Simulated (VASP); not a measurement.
# CmSi (P4/mmm) in VASP: single point with PBE+U

Aim: the single point of CmSi with PBE+U.

Everything below comes from runs of VASP 6.6.1. Logs are shortened: lines on timing, memory, paths and dates and some standing lists are left out, and cuts for length are marked.

**1. The cell of the first run**

The structure is tetragonal, space group P4/mmm (No. 123). The conventional cell has a = 3.746 Å, b = 3.746 Å, c = 3.276 Å, α = 90.00°, β = 90.00°, γ = 90.00°. Cm (site symmetry 4/mmm) has 8 Si at 3.11 Å and 6 Cm at 3.28 to 3.75 Å within 4.1 Å. Within 4.1 Å of Si (site symmetry 4/mmm) lie 8 Cm at 3.11 Å and 6 Si at 3.28 to 3.75 Å.

**2. Single point, PBE+U, collinear spin**

INCAR

```
SYSTEM = CmSi
PREC = Accurate
ENCUT = 520
EDIFF = 1E-7
ISMEAR = 0
SIGMA = 0.05
LREAL = .FALSE.
LASPH = .TRUE.
NELM = 150
ALGO = Normal
ISIF = 2
LWAVE = .FALSE.
LCHARG = .FALSE.
ISPIN = 2
MAGMOM = 7.69 -7.69 0 0
LORBIT = 11
LMAXMIX = 6
LDAU = .TRUE.
LDAUTYPE = 2
LDAUL = 3 -1
LDAUU = 4 0
LDAUJ = 0 0
LDAUPRINT = 1
GGA = PE
NBANDS = 34
```

KPOINTS

```
regular mesh
0
G
  8 8 4
  0 0 0
```

POSCAR

```
CmSi
1.0
    3.7456553158      0.0000000000      0.0000000000
    0.0000000000      3.7456553158      0.0000000000
    0.0000000000      0.0000000000      6.5523504073
Cm Si
2 2
Direct
    0.0000000000      0.0000000000      0.0000000000
    0.0000000000      0.0000000000      0.5000000000
    0.5000000000      0.5000000000      0.2500061870
    0.5000000000      0.5000000000      0.7499938130
```

Potentials or basis: VASP PAW PBE potentials, release 64 (Cm, Si).

Run with:

```sh
$ cat potpaw_PBE.64/Cm/POTCAR potpaw_PBE.64/Si/POTCAR > POTCAR
$ mpirun -np 1 vasp_std > vasp.out
```

OUTCAR:

```text
SYSTEM = CmSi
   PREC = Accurate
   ENCUT = 520
   EDIFF = 1E-7
   ISMEAR = 0
   LREAL = .FALSE.
   LASPH = .TRUE.
   NELM = 150
   ISIF = 2
   ISPIN = 2
   LORBIT = 11
   GGA = PE

 ion  position               nearest neighbor table
   1  0.000  0.000  0.000-   3 3.11   4 3.11   3 3.11   4 3.11   3 3.11   4 3.11   3 3.11   4 3.11
                             2 3.28   2 3.28
   2  0.000  0.000  0.500-   3 3.11   4 3.11   3 3.11   4 3.11   3 3.11   4 3.11   3 3.11   4 3.11
                             1 3.28   1 3.28
   3  0.500  0.500  0.250-   2 3.11   2 3.11   2 3.11   2 3.11   1 3.11   1 3.11   1 3.11   1 3.11

   4  0.500  0.500  0.750-   2 3.11   2 3.11   2 3.11   2 3.11   1 3.11   1 3.11   1 3.11   1 3.11

  LATTYP: Found a simple tetragonal cell.
 ALAT       =     3.7456553158
 C/A-ratio  =     1.7493201736

  Lattice vectors:

 A1 = (   3.7456553158,   0.0000000000,   0.0000000000)
 A2 = (   0.0000000000,   3.7456553158,   0.0000000000)
 A3 = (   0.0000000000,   0.0000000000,   6.5523504073)

Analysis of symmetry for initial positions (statically):
=====================================================================
 Subroutine PRICEL returns:
 Original cell was already a primitive cell.

 Routine SETGRP: Setting up the symmetry group for a
 simple tetragonal supercell.

 Subroutine GETGRP returns: Found 16 space group operations
 (whereof 16 operations were pure point group operations)
 out of a pool of 16 trial point group operations.

The static configuration has the point symmetry D_4h.

Analysis of symmetry for dynamics (positions and initial velocities):
=====================================================================
 Subroutine PRICEL returns:
 Original cell was already a primitive cell.

 Routine SETGRP: Setting up the symmetry group for a
 simple tetragonal supercell.

 Subroutine GETGRP returns: Found 16 space group operations
 (whereof 16 operations were pure point group operations)
 out of a pool of 16 trial point group operations.

The dynamic configuration has the point symmetry D_4h.

Analysis of structural, dynamic, and magnetic symmetry:
=====================================================================
 Subroutine PRICEL returns:
 Original cell was already a primitive cell.

 Routine SETGRP: Setting up the symmetry group for a
 simple tetragonal supercell.

 Subroutine GETGRP returns: Found 16 space group operations
[... 190 lines left out ...]
  o =  0.9887  v =  0.0000  0.0000 -0.0000 -0.0000 -0.6461  0.0000 -0.7633  0.0000  0.0000  0.0000  0.0000  0.0000  0.0000  0.0000      0.0000  0.0000  0.0000  0.0000  0.0000  0.0000  0.0000  0.0000  0.0000  0.0000  0.0000  0.0000  0.0000  0.0000
  o =  0.9909  v =  0.0000 -0.0000  0.0000 -0.0000 -0.0000 -1.0000 -0.0000  0.0000  0.0000  0.0000  0.0000  0.0000  0.0000  0.0000      0.0000  0.0000  0.0000  0.0000  0.0000  0.0000  0.0000  0.0000  0.0000  0.0000  0.0000  0.0000  0.0000  0.0000

atom =   2  type =  1  l = 3

 onsite density matrix

spin component  1

  0.0080  0.0000 -0.0015 -0.0000  0.0000  0.0000  0.0000
  0.0000  0.0275 -0.0000 -0.0000  0.0000 -0.0000 -0.0000
 -0.0015 -0.0000  0.0105 -0.0000 -0.0000 -0.0000 -0.0000
 -0.0000 -0.0000 -0.0000  0.0057 -0.0000 -0.0000 -0.0000
  0.0000  0.0000 -0.0000 -0.0000  0.0105  0.0000  0.0015
  0.0000 -0.0000 -0.0000 -0.0000  0.0000  0.0082 -0.0000
  0.0000 -0.0000 -0.0000 -0.0000  0.0015 -0.0000  0.0080

spin component  2

  0.9867 -0.0000 -0.0024 -0.0000 -0.0000  0.0000 -0.0000
 -0.0000  0.9823 -0.0000 -0.0000 -0.0000 -0.0000  0.0000
 -0.0024 -0.0000  0.9859 -0.0000  0.0000 -0.0000  0.0000
 -0.0000 -0.0000 -0.0000  0.9847  0.0000  0.0000  0.0000
 -0.0000 -0.0000  0.0000  0.0000  0.9859 -0.0000  0.0024
  0.0000 -0.0000 -0.0000  0.0000 -0.0000  0.9909  0.0000
 -0.0000  0.0000  0.0000  0.0000  0.0024  0.0000  0.9867

 occupancies and eigenvectors

  o =  0.0057  v =  0.0000 -0.0000  0.0000  1.0000 -0.0000  0.0000  0.0000  0.0000  0.0000  0.0000  0.0000  0.0000  0.0000  0.0000      0.0000  0.0000  0.0000  0.0000  0.0000  0.0000  0.0000  0.0000  0.0000  0.0000  0.0000  0.0000  0.0000  0.0000
  o =  0.0073  v =  0.0017 -0.0000  0.0008 -0.0000 -0.4227  0.0000  0.9062  0.0000  0.0000  0.0000  0.0000  0.0000  0.0000  0.0000      0.0000  0.0000  0.0000  0.0000  0.0000  0.0000  0.0000  0.0000  0.0000  0.0000  0.0000  0.0000  0.0000  0.0000
  o =  0.0073  v =  0.9062  0.0000  0.4227 -0.0000  0.0008 -0.0000 -0.0017  0.0000  0.0000  0.0000  0.0000  0.0000  0.0000  0.0000      0.0000  0.0000  0.0000  0.0000  0.0000  0.0000  0.0000  0.0000  0.0000  0.0000  0.0000  0.0000  0.0000  0.0000
  o =  0.0082  v = -0.0000 -0.0000  0.0000 -0.0000 -0.0000  1.0000 -0.0000  0.0000  0.0000  0.0000  0.0000  0.0000  0.0000  0.0000      0.0000  0.0000  0.0000  0.0000  0.0000  0.0000  0.0000  0.0000  0.0000  0.0000  0.0000  0.0000  0.0000  0.0000
  o =  0.0111  v = -0.0005 -0.0000  0.0011 -0.0000  0.9062  0.0000  0.4227  0.0000  0.0000  0.0000  0.0000  0.0000  0.0000  0.0000      0.0000  0.0000  0.0000  0.0000  0.0000  0.0000  0.0000  0.0000  0.0000  0.0000  0.0000  0.0000  0.0000  0.0000
  o =  0.0111  v =  0.4227 -0.0000 -0.9062  0.0000  0.0011  0.0000  0.0005  0.0000  0.0000  0.0000  0.0000  0.0000  0.0000  0.0000      0.0000  0.0000  0.0000  0.0000  0.0000  0.0000  0.0000  0.0000  0.0000  0.0000  0.0000  0.0000  0.0000  0.0000
  o =  0.0275  v = -0.0000 -1.0000  0.0000  0.0000 -0.0000 -0.0000 -0.0000  0.0000  0.0000  0.0000  0.0000  0.0000  0.0000  0.0000      0.0000  0.0000  0.0000  0.0000  0.0000  0.0000  0.0000  0.0000  0.0000  0.0000  0.0000  0.0000  0.0000  0.0000
  o =  0.9823  v =  0.0000  0.0000  0.0000  0.0000  0.0000  0.0000  0.0000  0.0000  1.0000 -0.0000 -0.0000  0.0000  0.0000 -0.0000      0.0000  0.0000  0.0000  0.0000  0.0000  0.0000  0.0000  0.0000  0.0000  0.0000  0.0000  0.0000  0.0000  0.0000
  o =  0.9839  v =  0.0000  0.0000  0.0000  0.0000  0.0000  0.0000  0.0000  0.0000 -0.0000 -0.0000  0.0000  0.7632 -0.0000 -0.6461      0.0000  0.0000  0.0000  0.0000  0.0000  0.0000  0.0000  0.0000  0.0000  0.0000  0.0000  0.0000  0.0000  0.0000
  o =  0.9839  v =  0.0000  0.0000  0.0000  0.0000  0.0000  0.0000  0.0000  0.6461  0.0000  0.7632  0.0000  0.0000 -0.0000  0.0000      0.0000  0.0000  0.0000  0.0000  0.0000  0.0000  0.0000  0.0000  0.0000  0.0000  0.0000  0.0000  0.0000  0.0000
  o =  0.9847  v =  0.0000  0.0000  0.0000  0.0000  0.0000  0.0000  0.0000  0.0000 -0.0000  0.0000 -1.0000  0.0000 -0.0000 -0.0000      0.0000  0.0000  0.0000  0.0000  0.0000  0.0000  0.0000  0.0000  0.0000  0.0000  0.0000  0.0000  0.0000  0.0000
  o =  0.9887  v =  0.0000  0.0000  0.0000  0.0000  0.0000  0.0000  0.0000 -0.7632  0.0000  0.6461  0.0000  0.0000 -0.0000  0.0000      0.0000  0.0000  0.0000  0.0000  0.0000  0.0000  0.0000  0.0000  0.0000  0.0000  0.0000  0.0000  0.0000  0.0000
  o =  0.9887  v =  0.0000  0.0000  0.0000  0.0000  0.0000  0.0000  0.0000  0.0000 -0.0000 -0.0000 -0.0000  0.6461 -0.0000  0.7632      0.0000  0.0000  0.0000  0.0000  0.0000  0.0000  0.0000  0.0000  0.0000  0.0000  0.0000  0.0000  0.0000  0.0000
  o =  0.9909  v =  0.0000  0.0000  0.0000  0.0000  0.0000  0.0000  0.0000  0.0000 -0.0000  0.0000 -0.0000  0.0000  1.0000  0.0000      0.0000  0.0000  0.0000  0.0000  0.0000  0.0000  0.0000  0.0000  0.0000  0.0000  0.0000  0.0000  0.0000  0.0000

 number of electron      43.9999999 magnetization      -0.0000260

 Free energy of the ion-electron system (eV)
  ---------------------------------------------------
  ext. energy  EPLUGINS =         0.00000000
  ---------------------------------------------------
  free energy    TOTEN  =       -46.73026094 eV

  energy without entropy =      -46.72778453  energy(sigma->0) =      -46.72902274

 E-fermi :   9.2771     XC(G=0): -10.9463

 val. band max:        9.2335024904   @ k =   0.0000   0.0000   0.5000
 cond. band min:       9.2976254738   @ k =   0.2500   0.0000   0.0000
 fundamental gap:      0.0641229834
 Fermi energy:         9.2771386276

 spin component 1

 k-point     1 :       0.0000    0.0000    0.0000
  band No.  band energies     occupation
      1     -42.8498      1.00000
      2     -39.0323      1.00000
      3     -12.9249      1.00000
      4     -12.4705      1.00000
      5     -12.4705      1.00000
      6      -9.8700      1.00000
[... 1769 lines left out ...]
     33      12.5154      0.00000
     34      12.7439      0.00000

 [... further k-points ...]

------------------------ aborting loop because EDIFF is reached ----------------------------------------

  FORCE on cell =-STRESS in cart. coord.  units (eV):
  Direction    XX          YY          ZZ          XY          YZ          ZX
  --------------------------------------------------------------------------------------
  -------------------------------------------------------------------------------------
  Total       -0.1472115     -0.1472115     -0.1754557      0.0000000      0.0000000      0.0000000
  in kB       -2.5656621     -2.5656621     -3.0579139      0.0000000      0.0000000      0.0000000
  external PRESSURE =      -2.7297460 kB  Pullay stress =       0.0000000 kB

 VOLUME and BASIS-vectors are now :
 -----------------------------------------------------------------------------
  energy-cutoff  :      520.00
  volume of cell :       91.93
      direct lattice vectors                 reciprocal lattice vectors
     3.745655316  0.000000000  0.000000000     0.266975980  0.000000000  0.000000000
     0.000000000  3.745655316  0.000000000     0.000000000  0.266975980  0.000000000
     0.000000000  0.000000000  6.552350407     0.000000000  0.000000000  0.152616991

 POSITION                                       TOTAL-FORCE (eV/Angst)
 -----------------------------------------------------------------------------------
      0.00000      0.00000      0.00000         0.000000     -0.000000      0.000000
      0.00000      0.00000      3.27618         0.000000     -0.000000      0.000000
      1.87283      1.87283      1.63813        -0.000000      0.000000     -0.000105
      1.87283      1.87283      4.91422        -0.000000      0.000000      0.000105
 -----------------------------------------------------------------------------------
    total drift:                               -0.000000     -0.000000      0.000000

  FREE ENERGIE OF THE ION-ELECTRON SYSTEM (eV)
  ---------------------------------------------------
  free  energy   TOTEN  =       -46.7302609389 eV

  energy  without entropy=      -46.7277845337  energy(sigma->0) =      -46.72902274

 total charge

# of ion       s       p       d       f       tot
--------------------------------------------------
    1        2.192   6.228   0.851   6.964  16.234
    2        2.192   6.228   0.851   6.964  16.234
    3        0.810   0.803   0.000   0.000   1.614
    4        0.810   0.803   0.000   0.000   1.614
--------------------------------------------------
tot          6.004  14.062   1.701  13.928  35.695

 magnetization (x)

# of ion       s       p       d       f       tot
--------------------------------------------------
    1        0.029  -0.072   0.273   6.811   7.041
    2       -0.029   0.072  -0.273  -6.811  -7.041
    3        0.000  -0.000   0.000   0.000  -0.000
    4        0.000  -0.000   0.000   0.000  -0.000
--------------------------------------------------
tot          0.000  -0.000  -0.000   0.000  -0.000
```

Run time: 4.9 min. Hardware: 1 thread of Intel Xeon 6975P-C (Granite Rapids), shared host; peak memory 0.37 GiB.

Results:

```yaml
Free_energy: -46.7303 eV
Pressure: -0.3 GPa
Band_gap_on_the_k_mesh: zero (filled and empty bands overlap)
Net_moment: 0.00 μB per cell
Site_moments: Cm +7.04, -7.04; Si -0.00 μB
Valence_electrons_inside_the_program's_atomic_spheres: Cm 16.23; Si 1.61
```

Eigenvalues of the final occupation matrices:
| site | spin | trace | eigenvalues |
| --- | --- | --- | --- |
| site 1 f | 1 | 6.90 | 0.98 0.98 0.98 0.98 0.99 0.99 0.99 |
| site 1 f | 2 | 0.08 | 0.01 0.01 0.01 0.01 0.01 0.01 0.03 |
| site 2 f | 1 | 0.08 | 0.01 0.01 0.01 0.01 0.01 0.01 0.03 |
| site 2 f | 2 | 6.90 | 0.98 0.98 0.98 0.98 0.99 0.99 0.99 |

Caveat: the magnetic or orbital state may not be the lowest; spin-orbit coupling is left out, which moves the levels of the heavy elements; the U is typed as a test and isn't derived for this compound.

The gap in the log of VASP goes by the Fermi energy; the results here count the filled bands.